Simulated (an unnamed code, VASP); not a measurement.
**Mg in VASP and in the unnamed code**

The input INCAR:

```
SYSTEM = Mg
ALGO = Normal
EDIFF = 1E-7
EDIFFG = -0.01
ENCUT = 600
GGA = RP
GGA_COMPAT = .False.
IBRION = 2
ISIF = 3
ISMEAR = 1
IVDW = 12
LASPH = .True.
LCHARG = .False.
LREAL = .False.
LWAVE = .False.
NELM = 120
NELMIN = 4
NSW = 60
PREC = Accurate
SIGMA = 0.2
```

Contents of KPOINTS:

```
k-points
0
Gamma
  11 11 11
  0 0 0
```

The input POSCAR:

```
Mg
1.0
   -1.7727644967      1.7727644967      1.7727644967
    1.7727644967     -1.7727644967      1.7727644967
    1.7727644967      1.7727644967     -1.7727644967
Mg
1
Direct
    0.0000000000      0.0000000000      0.0000000000
```

The input input.yaml:

```yaml
crystal:
  lattice:
    - [-1.7727644967, 1.7727644967, 1.7727644967]
    - [1.7727644967, -1.7727644967, 1.7727644967]
    - [1.7727644967, 1.7727644967, -1.7727644967]
  atoms:
    - { symbol: Mg, position: [0.0, 0.0, 0.0] }
hamiltonian:
  xc: rpbe
  pseudopotentials: { kind: paw }
  dispersion: d3bj
kpoints:
  mp_grid: { grid: [11, 11, 11] }
scf:
  occupations: { method: methfessel_paxton, width: 0.2 }
output:
  forces: true
  stress: true
  write_density: true
  write_potential: true
  elf: true
  volumetric_format: npy
relax:
  f_tol: 0.01
  max_steps: 40
  cell: { stress_tol: 0.05 }
```

Alike in both runs: task relaxation of cell and atoms; functional RPBE; dispersion D3(BJ); k mesh 11 × 11 × 11; occupations methfessel-paxton of order 1, width 0.2 eV; no spin polarisation.

```csv
,VASP,unnamed code
version,VASP 6.6.1,unnamed code
potentials or method,"VASP PAW PBE potentials, release 64 (Mg)",unnamed-code PAW
plane-wave cutoff (eV),600,420
valence electrons in the cell,2,10
```

VASP gave:

```
gap on the k mesh at the Fermi level, each at its own relaxed structure (eV) : none
relaxed volume (Å³/atom)                                                     : 16.59
relaxed length of the cell vector where the two differ most in proportion (Å)              : 2.783
```

**Question.** Which values does the unnamed code return?

**Answer.** gap on the k mesh at the Fermi level, each at its own relaxed structure (eV): none; relaxed volume (Å³/atom): 16.61; relaxed length of the cell vector where the two differ most in proportion (Å): 2.784.

VASP's potentials were made for PBE, not for RPBE. A gap of «none» marks a metal or a gap that the smearing closes. VASP's potentials hold 2 valence electrons a cell and the unnamed code's 10, so a difference there can come from the potentials and not from the codes.

Noted on VASP's run: the volume moved by over 15 %. Noted on the unnamed code's run: the volume moved by over 15 %; the plane-wave basis is chosen anew once the cell has moved, so the energies of steps on either side of that aren't comparable.

How long it took:

|  | VASP | unnamed code |
| --- | --- | --- |
| wall time | not given | 6.2 s |
| run on | 1 core | 1 thread |
| processor | AMD EPYC 7R43 (Zen 3) | Intel Xeon at 2.3 GHz |
| launch command | `mpirun -np 1 vasp_std > vasp.out` | `dft run input.yaml --threads 1 --pin off --max-ram 3584MiB --backend cpu --events-out ev --progress --plain --runs-dir out` |

Each time is that of a single run on a host shared with other jobs, which can slow it. The unnamed code's time covers its whole relaxation, of 6 steps. The unnamed code was a development build.
